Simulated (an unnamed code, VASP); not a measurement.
**One calculation of Ta3N, two programs**

File INCAR:

```
ALGO     = Normal         # electronic algorithm
EDIFF    = 1E-6           # SCF threshold, eV
ENCUT    = 520            # plane-wave cutoff, eV
GGA      = PE             # functional
ISIF     = 2              # what is computed and relaxed
ISMEAR   = 0              # smearing method
LASPH    = True           # aspherical terms in the spheres
LCHARG   = False          # write CHGCAR
LREAL    = False          # projectors in reciprocal space
LWAVE    = False          # write WAVECAR
NBANDS   = 27             # bands
NELM     = 80             # most SCF steps
PREC     = Accurate       # precision mode
SIGMA    = 0.15           # smearing width, eV
```

The input KPOINTS:

```
k-points
0
Gamma
  18 18 6
```

The input POSCAR:

```
Ta3N
1.0
    3.0217748255      0.0000000000      0.0000000000
   -1.5108874128      2.6169337634      0.0000000000
    0.0000000000      0.0000000000      7.5575881873
Ta N
3 1
Direct
   -0.0275808510     -0.0137904255      0.4864962107
    0.3057524823      0.6528762411      0.1600912654
    0.6390858156      0.3195429078      0.8129011560
    0.0000000000      0.0000000000      0.0000000000
```

Input for the unnamed code:

```yaml
crystal:
  lattice:
    - [3.0217748255, 0.0, 0.0]
    - [-1.5108874128, 2.6169337634, 0.0]
    - [0.0, 0.0, 7.5575881873]
  atoms:
    - { symbol: Ta, position: [-0.027580851, -0.0137904255, 0.4864962107] }
    - { symbol: Ta, position: [0.3057524823, 0.6528762411, 0.1600912654] }
    - { symbol: Ta, position: [0.6390858156, 0.3195429078, 0.812901156] }
    - { symbol: "N", position: [0.0, 0.0, 0.0] }
basis:
  ecutwfc: 420
kpoints:
  mp_grid: { grid: [18, 18, 6] }
hamiltonian:
  xc: pbe
scf:
  occupations: { method: gaussian, width: 0.15 }
output:
  forces: true
  stress: true
  eigenvalues: true
```

Change from the starting cell: all Ta atoms moved +0.125 Å, as atom 1 towards its neighbour atom 2 (Ta) at 3.021 Å.

Alike in both runs: task single point; functional PBE; k mesh 18 × 18 × 6; occupations gaussian, width 0.15 eV; no spin polarisation.

```csv
,VASP,unnamed code
version,VASP 6.6.1,unnamed code
potentials or method,"VASP PAW PBE potentials, release 64 (Ta_pv, N)","scalar-relativistic, plane waves, PAW"
plane-wave cutoff (eV),520,420
valence electrons in the cell,38,44
```

|  | VASP | unnamed code | unnamed code less VASP |
| --- | --- | --- | --- |
| gap on the k mesh at the Fermi level (eV) | none | none | - |
| pressure (GPa) | 1.3 | 1.0 | -0.30 |
| traceless stress, the component that is largest in VASP (GPa) | -0.56 | -0.55 | +0.009 |
| rms of the force components (eV/Å) | 0.633 | 0.626 | -0.0075 |

Atom by atom the forces differ by 0.021 eV/Å (rms over components). A gap of «none» marks a metal or a gap that the smearing closes. With one functional, cell and mesh, what is left measures potentials, basis and numerics. VASP's potentials hold 38 valence electrons a cell and the unnamed code's 44, so a difference there can come from the potentials and not from the codes.

Spin-orbit coupling is off throughout.

Cost of the runs:

- unnamed code: 16 s of wall time on 1 thread of an AMD EPYC 9R45 (Zen 5), started by `dft run input.yaml --threads 1 --pin off --max-ram 2560MiB --backend cpu --events-out ev --progress --plain --runs-dir out`.

Each run was timed once on a shared host, so it is rough. A time includes anything else that the run computed. The unnamed code was a development build.
